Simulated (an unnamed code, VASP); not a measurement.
**Al2Ru in VASP and in the unnamed code**

File POSCAR:

```
Al2Ru
1.0
    0.0000000000      3.9898374997      4.3915250777
    2.3524746913      0.0000000000      4.3915250777
    2.3524746913      3.9898374997      0.0000000000
Al Ru
4 2
Direct
    0.0790610300      0.4209389700      0.0790610300
    0.4209389700      0.0790610300      0.4209389700
    0.1709389700      0.8290610300      0.1709389700
    0.5000000000      0.5000000000      0.5000000000
    0.7500000000      0.7500000000      0.7500000000
    0.8290610300      0.1709389700      0.8290610300
```

Contents of INCAR.step1:

```
SYSTEM = Al2Ru
PREC = Accurate ; ENCUT = 520
ISMEAR = 0 ; SIGMA = 0.1
LREAL = .False. ; LASPH = .True.
NELM = 100 ; NBANDS = 29
GGA = PE ; ALGO = Normal
EDIFF = 1E-4 ; LWAVE = .True.
LCHARG = .False.
```

The input INCAR.step2:

```
SYSTEM = Al2Ru
PREC = Accurate ; ENCUT = 520
EDIFF = 1E-6 ; ISMEAR = 0
SIGMA = 0.1 ; LREAL = .False.
LASPH = .True. ; NELM = 100
ALGO = Normal ; ISIF = 2
LWAVE = .False. ; LCHARG = .False.
METAGGA = R2SCAN ; LMIXTAU = .True.
NBANDS = 29 ; ISTART = 1
```

File KPOINTS:

```
Automatic mesh
0
Gamma
  10 10 10
  0 0 0
```

Input for the unnamed code:

```yaml
crystal:
  lattice:
    - [0.0, 3.9898374997, 4.3915250777]
    - [2.3524746913, 0.0, 4.3915250777]
    - [2.3524746913, 3.9898374997, 0.0]
  atoms:
    - { symbol: Al, position: [0.07906103, 0.42093897, 0.07906103] }
    - { symbol: Al, position: [0.42093897, 0.07906103, 0.42093897] }
    - { symbol: Al, position: [0.17093897, 0.82906103, 0.17093897] }
    - { symbol: Al, position: [0.5, 0.5, 0.5] }
    - { symbol: Ru, position: [0.75, 0.75, 0.75] }
    - { symbol: Ru, position: [0.82906103, 0.17093897, 0.82906103] }
basis:
  ecutwfc: 500
kpoints:
  mp_grid: { grid: [10, 10, 10] }
hamiltonian:
  xc: r2scan
scf:
  occupations: { method: gaussian, width: 0.1 }
  max_iter: 97
output:
  forces: true
  stress: true
  eigenvalues: true
```

Change from the starting cell: input fault: two atoms' positions swapped.

Alike in both runs: task single point; functional r2SCAN; k mesh 10 × 10 × 10; occupations gaussian, width 0.1 eV; no spin polarisation.

|  | VASP | unnamed code |
| --- | --- | --- |
| version | VASP 6.6.1 | unnamed code |
| potentials or method | VASP PAW PBE potentials, release 64 (Al, Ru_pv) | scalar-relativistic, plane waves, PAW |
| plane-wave cutoff (eV) | 520 | 500 |
| valence electrons in the cell | 40 | 44 |

The unnamed code gave:

- gap on the k mesh at the Fermi level (eV): none
- pressure (GPa): 7.1
- traceless stress, the component that is largest in VASP (GPa): 15.55
- rms of the force components (eV/Å): 0.548

Problem. Estimate VASP's values.

Solution. gap on the k mesh at the Fermi level (eV): none; pressure (GPa): 7.0; traceless stress, the component that is largest in VASP (GPa): 15.62; rms of the force components (eV/Å): 0.552.

VASP's potentials were made for PBE, not for r2SCAN. Atom by atom the forces differ by 0.005 eV/Å (rms over components). A gap of «none» marks a metal or a gap that the smearing closes. VASP's potentials hold 40 valence electrons a cell and the unnamed code's 44, so a difference there can come from the potentials and not from the codes.

Run times:

|  | VASP | unnamed code |
| --- | --- | --- |
| wall time | not given | 111 s |
| run on | 1 core | 1 thread |
| processor | virtual AMD Turin | virtual AMD Turin (Zen 5) |
| launch command | `mpirun -np 1 vasp_std > vasp.out` | `dft run input.yaml --threads 1 --pin off --max-ram 2560MiB --backend cpu --events-out ev --progress --plain --runs-dir out` |

Each run was timed once on a shared host, so it is rough. A run may also have computed things that aren't shown. The unnamed code was a development build.
